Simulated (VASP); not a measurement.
# Hg (Fd-3m) in VASP: single point with PBE

Aim: the single point of Hg with PBE.

Everything below comes from runs of VASP 6.6.1. Logs are shortened: lines on timing, memory, paths and dates and some standing lists are left out, and cuts for length are marked.

## Step 1: The cell of the first run

The structure is cubic, space group Fd-3m (No. 227). Conventional cell: a = 7.120 Å, b = 7.120 Å, c = 7.120 Å, α = 90.00°, β = 90.00°, γ = 90.00°. Within 4.1 Å of Hg (site symmetry -43m) lie 4 Hg at 3.08 Å.

## Step 2: Single point, PBE

The input, INCAR:

```
ALGO = Normal
EDIFF = 1E-7
ENCUT = 520
GGA = PE
ISIF = 2
ISMEAR = -1
LASPH = T
LCHARG = F
LREAL = F
LWAVE = F
NBANDS = 19
NELM = 100
PREC = Accurate
SIGMA = 0.05
```

The input, KPOINTS:

```
k-points
0
Gamma
  11 11 11
```

The input, POSCAR:

```
Hg
1.0
    0.0000000000      3.5598800577      3.5598800577
    3.5598800577      0.0000000000      3.5598800577
    3.5598800577      3.5598800577      0.0000000000
Hg
2
Direct
   -0.1250000000     -0.1250000000     -0.1250000000
    0.1250000000      0.1250000000      0.1250000000
```

Potentials or basis: VASP PAW PBE potentials, release 64 (Hg).

Command:

```bash
cat potpaw_PBE.64/Hg/POTCAR > POTCAR
mpirun -np 1 vasp_std > vasp.out
```

OUTCAR:

```text
EDIFF = 1E-7
   ENCUT = 520
   GGA = PE
   ISIF = 2
   ISMEAR = -1
   LASPH = T
   LREAL = F
   NELM = 100
   PREC = Accurate

 ion  position               nearest neighbor table
   1  0.875  0.875  0.875-   2 3.08   2 3.08   2 3.08   2 3.08
   2  0.125  0.125  0.125-   1 3.08   1 3.08   1 3.08   1 3.08

  LATTYP: Found a face centered cubic cell.
 ALAT       =     7.1197601154

  Lattice vectors:

 A1 = (   0.0000000000,   3.5598800577,   3.5598800577)
 A2 = (   3.5598800577,   0.0000000000,   3.5598800577)
 A3 = (   3.5598800577,   3.5598800577,   0.0000000000)

Analysis of symmetry for initial positions (statically):
=====================================================================
 Subroutine PRICEL returns:
 Original cell was already a primitive cell.

 Routine SETGRP: Setting up the symmetry group for a
 face centered cubic supercell.

 Subroutine GETGRP returns: Found 48 space group operations
 (whereof 12 operations were pure point group operations)
 out of a pool of 48 trial point group operations.

The static configuration has the point symmetry D_3d.
 The point group associated with its full space group is O_h .

Analysis of symmetry for dynamics (positions and initial velocities):
=====================================================================
 Subroutine PRICEL returns:
 Original cell was already a primitive cell.

 Routine SETGRP: Setting up the symmetry group for a
 face centered cubic supercell.

 Subroutine GETGRP returns: Found 48 space group operations
 (whereof 12 operations were pure point group operations)
 out of a pool of 48 trial point group operations.

The dynamic configuration has the point symmetry D_3d.
 The point group associated with its full space group is O_h .

 Subroutine INISYM returns: Found 48 space group operations
 (whereof 12 operations are pure point group operations),
 and found     1 'primitive' translations

----------------------------------------------------------------------------------------

                                     Primitive cell

  volume of cell :      90.2269

  direct lattice vectors                    reciprocal lattice vectors
     0.000000000  3.559880058  3.559880058    -0.140454170  0.140454170  0.140454170
     3.559880058  0.000000000  3.559880058     0.140454170 -0.140454170  0.140454170
     3.559880058  3.559880058  0.000000000     0.140454170  0.140454170 -0.140454170

  length of vectors
     5.034430658  5.034430658  5.034430658     0.243273759  0.243273759  0.243273759

  position of ions in fractional coordinates (direct lattice)
     0.875000000  0.875000000  0.875000000
     0.125000000  0.125000000  0.125000000

  ion indices of the primitive-cell ions
   primitive index   ion index
                 1           1
                 2           2

----------------------------------------------------------------------------------------

 KPOINTS: k-points

Automatic generation of k-mesh.
 Grid dimensions read from file:
 generate k-points for:   11   11   11

 Generating k-lattice:

  Cartesian coordinates                     Fractional coordinates (reciprocal lattice)
    -0.012768561  0.012768561  0.012768561     0.090909091  0.000000000  0.000000000
     0.012768561 -0.012768561  0.012768561     0.000000000  0.090909091  0.000000000
     0.012768561  0.012768561 -0.012768561     0.000000000  0.000000000  0.090909091

  Length of vectors
     0.022115796  0.022115796  0.022115796

  Shift w.r.t. Gamma in fractional coordinates (k-lattice)
     0.000000000  0.000000000  0.000000000

 Subroutine IBZKPT returns following result:
 ===========================================

 Found     56 irreducible k-points:

 Following reciprocal coordinates:
            Coordinates               Weight
  0.000000  0.000000  0.000000      1.000000
  0.090909  0.000000  0.000000      8.000000
  0.181818  0.000000  0.000000      8.000000
  0.272727  0.000000  0.000000      8.000000
  0.363636  0.000000  0.000000      8.000000
  0.454545  0.000000  0.000000      8.000000
[... 16 lines left out ...]
 -0.272727  0.181818  0.000000     24.000000
 -0.181818  0.181818  0.000000     12.000000
 [... further k-points ...]
   k-points           NKPTS =     56   k-points in BZ     NKDIM =     56   number of bands    NBANDS=     19
   number of dos      NEDOS =    301   number of ions     NIONS =      2
   total plane-waves  NPLWV =  64000
   dimension x,y,z NGX =    40 NGY =   40 NGZ =   40
   dimension x,y,z NGXF=    80 NGYF=   80 NGZF=   80
   ions per type =               2
   NGX,Y,Z   is equivalent  to a cutoff of  13.21, 13.21, 13.21 a.u.
   NGXF,Y,Z  is equivalent  to a cutoff of  26.42, 26.42, 26.42 a.u.
 SYSTEM =  unknown system
   PREC   = accura    normal or accurate (medium, high low for compatibility)
   ISTART =      0    job   : 0-new  1-cont  2-samecut
   ICHARG =      2    charge: 1-file 2-atom 10-const
   ISPIN  =      1    spin polarized calculation?
   LNONCOLLINEAR =      F non collinear calculations
   LSORBIT =      F    spin-orbit coupling
   LASPH  =      T    aspherical Exc in radial PAW
   ENCUT  =  520.0 eV  38.22 Ry    6.18 a.u.   9.36  9.36  9.36*2*pi/ulx,y,z
   NELM   =    100;   NELMIN=  2; NELMDL= -5     # of ELM steps
   EDIFF  = 0.1E-06   stopping-criterion for ELM
   LREAL  =      F    real-space projection
   EDIFFG = 0.1E-05   stopping-criterion for IOM
   NSW    =      0    number of steps for IOM
   IBRION =     -1    ionic relax: 0-MD 1-quasi-New 2-CG
   NFREE  =      0    steps in history (QN), initial steepest desc. (CG)
   ISIF   =      2    stress and relaxation
   ISYM   =      2    0-nonsym 1-usesym 2-fastsym
   POTIM  = 0.5000    time-step for ionic-motion
   TEBEG  =    0.0;   TEEND  =   0.0 temperature during run
   PSTRESS=    0.0 pullay stress
   NELECT =      24.0000    total number of electrons
   NUPDOWN=      -1.0000    fix difference up-down
   EMIN   =  10.00;   EMAX   =-10.00  energy-range for DOS
   EFERMI =   0.00;   METHOD = LEGACY
   ISMEAR =    -1;   SIGMA  =   0.05  broadening in eV -4-tet -1-fermi 0-gaus
   EFERMI_NEDOS =   21; number of points for ismear=-14 and -15
   IALGO  =     38    algorithm
   IMIX   =      4    mixing-type and parameters
     AMIX     =   0.40;   BMIX     =  1.00
     AMIX_MAG =   1.60;   BMIX_MAG =  1.00
  volume/ion in A,a.u.               =      45.11       304.44
  Fermi-wavevector in a.u.,A,eV,Ry     =   1.052850  1.989598 15.081968  1.108493
  Thomas-Fermi vector in A             =   2.187949
   LORBIT       =      0    0 simple, 1 ext, 2 COOP (PROOUT), +10 PAW based schemes
   GGA     = PE    functional components
   LHFCALC =     F    Hartree Fock is set to
   AEXX    =    0.0000 exact exchange contribution
   IVDW    =     0    specifies the selected vdW correction
   LEPSILON=     F    determine dielectric tensor
   LRPA    =     F    only Hartree local field effects (RPA)
 non-spin polarized calculation
  energy-cutoff  :      520.00
  volume of cell :       90.23
 maximum number of plane-waves:      2449
 NGX is ok and might be reduce to    40

 number of electron      23.9999998 magnetization

 Free energy of the ion-electron system (eV)
  ---------------------------------------------------
  ext. energy  EPLUGINS =         0.00000000
  ---------------------------------------------------
  free energy    TOTEN  =        -0.18435656 eV

  energy without entropy =       -0.17638727  energy(sigma->0) =       -0.18037192

 E-fermi :   0.1175     XC(G=0):  -7.2823

 val. band max:        0.1055252784   @ k =  -0.2727   0.3636   0.0909
 cond. band min:       0.1462049381   @ k =  -0.3636   0.2727   0.0000
 fundamental gap:      0.0406796597
 Fermi energy:         0.1175043853

 k-point     1 :       0.0000    0.0000    0.0000
  band No.  band energies     occupation
      1      -7.2869      2.00000
      2      -7.2869      2.00000
      3      -7.2869      2.00000
      4      -7.2366      2.00000
      5      -7.2366      2.00000
      6      -6.7366      2.00000
[... 11 lines left out ...]
     18       5.3309      0.00000
     19       6.0025      0.00000

 k-point     2 :       0.0909    0.0000    0.0000
  band No.  band energies     occupation
      1      -7.3131      2.00000
      2      -7.3131      2.00000
      3      -7.2882      2.00000
      4      -7.2019      2.00000
      5      -7.2019      2.00000
      6      -6.7703      2.00000
[... 11 lines left out ...]
     18       5.5717      0.00000
     19       6.8036      0.00000

 k-point     3 :       0.1818    0.0000    0.0000
  band No.  band energies     occupation
      1      -7.3407      2.00000
      2      -7.3407      2.00000
      3      -7.2918      2.00000
      4      -7.1537      2.00000
      5      -7.1537      2.00000
      6      -6.8223      2.00000
[... 11 lines left out ...]
     18       6.0536      0.00000
     19       7.6248      0.00000

 k-point     4 :       0.2727    0.0000    0.0000
  band No.  band energies     occupation
      1      -7.3535      2.00000
      2      -7.3535      2.00000
      3      -7.2969      2.00000
      4      -7.1197      2.00000
      5      -7.1197      2.00000
      6      -6.8699      2.00000
[... 11 lines left out ...]
     18       7.0037      0.00000
     19       7.4078      0.00000

 k-point     5 :       0.3636    0.0000    0.0000
  band No.  band energies     occupation
      1      -7.3540      2.00000
      2      -7.3540      2.00000
      3      -7.3017      2.00000
      4      -7.1069      2.00000
      5      -7.1069      2.00000
      6      -6.9074      2.00000
[... 11 lines left out ...]
     18       7.0647      0.00000
     19       8.2331      0.00000
[... 334 lines left out ...]
      2      -7.3689      2.00000
      3      -7.2617      2.00000
      4      -7.0361      2.00000
      5      -7.0186      2.00000
      6      -6.9744      2.00000
[... 11 lines left out ...]
     18       7.8034      0.00000
     19       9.2163      0.00000

 k-point    22 :      -0.3636    0.1818    0.0000
  band No.  band energies     occupation
      1      -7.4114      2.00000
      2      -7.3852      2.00000
      3      -7.2440      2.00000
      4      -7.0783      2.00000
      5      -6.9946      2.00000
      6      -6.9598      2.00000
[... 11 lines left out ...]
     18       7.9881      0.00000
     19       8.9505      0.00000

 k-point    23 :      -0.2727    0.1818    0.0000
  band No.  band energies     occupation
      1      -7.3949      2.00000
      2      -7.3877      2.00000
      3      -7.2492      2.00000
      4      -7.1147      2.00000
      5      -6.9985      2.00000
      6      -6.9296      2.00000
[... 11 lines left out ...]
     18       6.9918      0.00000
     19       8.7667      0.00000

 k-point    24 :      -0.1818    0.1818    0.0000
  band No.  band energies     occupation
      1      -7.3915      2.00000
      2      -7.3546      2.00000
      3      -7.2742      2.00000
      4      -7.1380      2.00000
      5      -7.0397      2.00000
      6      -6.8931      2.00000
[... 11 lines left out ...]
     18       6.5867      0.00000
     19       8.4729      0.00000

 [... further k-points ...]

------------------------ aborting loop because EDIFF is reached ----------------------------------------

  FORCE on cell =-STRESS in cart. coord.  units (eV):
  Direction    XX          YY          ZZ          XY          YZ          ZX
  --------------------------------------------------------------------------------------
  -------------------------------------------------------------------------------------
  Total        0.1757044      0.1757044      0.1757044      0.0000000      0.0000000     -0.0000000
  in kB        3.1200179      3.1200179      3.1200179      0.0000000      0.0000000     -0.0000000
  external PRESSURE =       3.1200179 kB  Pullay stress =       0.0000000 kB

 VOLUME and BASIS-vectors are now :
 -----------------------------------------------------------------------------
  energy-cutoff  :      520.00
  volume of cell :       90.23
      direct lattice vectors                 reciprocal lattice vectors
     0.000000000  3.559880058  3.559880058    -0.140454170  0.140454170  0.140454170
     3.559880058  0.000000000  3.559880058     0.140454170 -0.140454170  0.140454170
     3.559880058  3.559880058  0.000000000     0.140454170  0.140454170 -0.140454170

 POSITION                                       TOTAL-FORCE (eV/Angst)
 -----------------------------------------------------------------------------------
      6.22979      6.22979      6.22979        -0.000000      0.000000      0.000000
      0.88997      0.88997      0.88997         0.000000     -0.000000     -0.000000
 -----------------------------------------------------------------------------------
    total drift:                                0.000000      0.000000     -0.000000

  FREE ENERGIE OF THE ION-ELECTRON SYSTEM (eV)
  ---------------------------------------------------
  free  energy   TOTEN  =        -0.1843565604 eV

  energy  without entropy=       -0.1763872729  energy(sigma->0) =       -0.18037192
```

It took 47 s on 1 thread of Intel Xeon Platinum 8488C (Sapphire Rapids), shared host; peak memory 0.27 GiB.

Results:

```
Free energy            : -0.1844 eV
Pressure               : 0.3 GPa
Band gap on the k mesh : zero (bands 12 and 13 overlap by 1.17 eV)
```

Caveat: spin-orbit coupling is left out, which moves the levels of the heavy elements.

The gap in the log of VASP goes by the Fermi energy; the results here count the filled bands.